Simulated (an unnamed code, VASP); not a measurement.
I in VASP and in the unnamed code

```
I
1.0
     3.86749   -2.31821    0.00000
     3.86749    2.31821    0.00000
     0.00000    0.00000    9.85717
I
4
Direct
  0.84446 0.15554 0.87998
  0.34446 0.65554 0.62002
  0.15554 0.84446 0.12002
  0.65554 0.34446 0.37998
```

Alike in both runs: functional r2SCAN; k mesh 8 × 8 × 4; occupations gaussian, width 0.02 eV; no spin polarisation.

The unnamed code relaxed the structure, and its values are those at the end. VASP's run is a single point on that final structure, the one shown.

|  | VASP | unnamed code |
| --- | --- | --- |
| version | VASP 6.6.1 | unnamed code |
| potentials or method | VASP PAW PBE potentials, release 64 (I) | scalar-relativistic, plane waves, PAW |
| plane-wave cutoff (eV) | 520 | 500 |
| valence electrons in the cell | 28 | 68 |

|  | VASP | unnamed code | unnamed code less VASP |
| --- | --- | --- | --- |
| gap on the k mesh at the Fermi level (eV) | 1.23 | 1.24 | +0.011 |
| least direct gap on the mesh (eV) | 1.31 | 1.32 | +0.012 |
| pressure (GPa) | -0.1 | 0.0 | +0.05 |
| rms of the force components (eV/Å) | 0.003 | 0.001 | -0.0022 |

VASP's potentials were made for PBE, not for r2SCAN. With one functional, cell and mesh, what is left measures potentials, basis and numerics. VASP's potentials hold 28 valence electrons a cell and the unnamed code's 68, so a difference there can come from the potentials and not from the codes.

Spin-orbit coupling is off throughout.

Cost of the runs:

|  | VASP | unnamed code |
| --- | --- | --- |
| wall time | not given | 176 s |
| run on | 1 core | 1 thread |
| processor | Intel Xeon 6975P-C (Granite Rapids) | Intel Xeon 6975P-C (Granite Rapids) |
| launch command | `mpirun -np 1 vasp_std > vasp.out` | `dft run input.yaml --threads 1 --pin off --max-ram 2560MiB --backend cpu --events-out ev --progress --plain --runs-dir out` |

Each run was timed once on a host shared with other jobs, which can slow it. The unnamed code's time covers its whole relaxation, of 8 steps. The unnamed code was a development build. These times show the scale of the cost.
